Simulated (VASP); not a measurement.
Here is a VASP 6.6.1 calculation.

Contents of INCAR:

```
  ALGO = Normal
  EDIFF = 1E-6
  ENCUT = 520
  GGA = PE
  ISIF = 2
  ISMEAR = 0
  LASPH = T
  LCHARG = T
  LELF = T
  LREAL = F
  LVHAR = T
  LWAVE = F
  NBANDS = 22
  NELM = 80
  PREC = Accurate
  SIGMA = 0.1
```

Contents of KPOINTS:

```
k-points
0
Gamma
  6 6 4
```

File POSCAR:

```
CaMgB5
1.0
    3.3580243090      0.0000000000      0.0000000000
    0.0000000000      3.3580243090      0.0000000000
    0.0000000000      0.0000000000      7.2777296303
Ca Mg B
1 1 5
Direct
    0.5000000000      0.5000000000      0.0000000000
    0.0000000000      0.0000000000      0.5000000000
    0.0000000000      0.5000000000      0.2445679847
    0.0000000000      0.5000000000      0.7554320153
    0.5000000000      0.0000000000      0.2445679847
    0.5000000000      0.0000000000      0.7554320153
    0.0000000000      0.0000000000      0.0000000000
```

Potentials or basis: VASP PAW PBE potentials, release 64 (Ca_sv, Mg, B).

Launch:

```console
$ cat potpaw_PBE.64/Ca_sv/POTCAR potpaw_PBE.64/Mg/POTCAR potpaw_PBE.64/B/POTCAR > POTCAR
$ mpirun -np 1 vasp_std > vasp.out
```

Question: Estimate the band gap on the k mesh.

Answer: Zero (an odd number of electrons rules out a gap without spin polarisation).

Question: Predict the pressure.

Answer: 0.0 GPa.

Question: Estimate the largest force.

Answer: 0.026 eV/Å.

Stress tensor (GPa, compression positive):
```
 0.09  0.00  0.00
 0.00  0.09  0.00
 0.00  0.00 -0.10
```

Caveat: an odd number of electrons without spin polarisation forces a metal; a magnetic or distorted state may lie lower.

Timing: the PBE single point behind this (7 atoms in its input) needed 91 s of wall time on one MPI rank of Intel Xeon 8481C. The host was shared with other jobs.
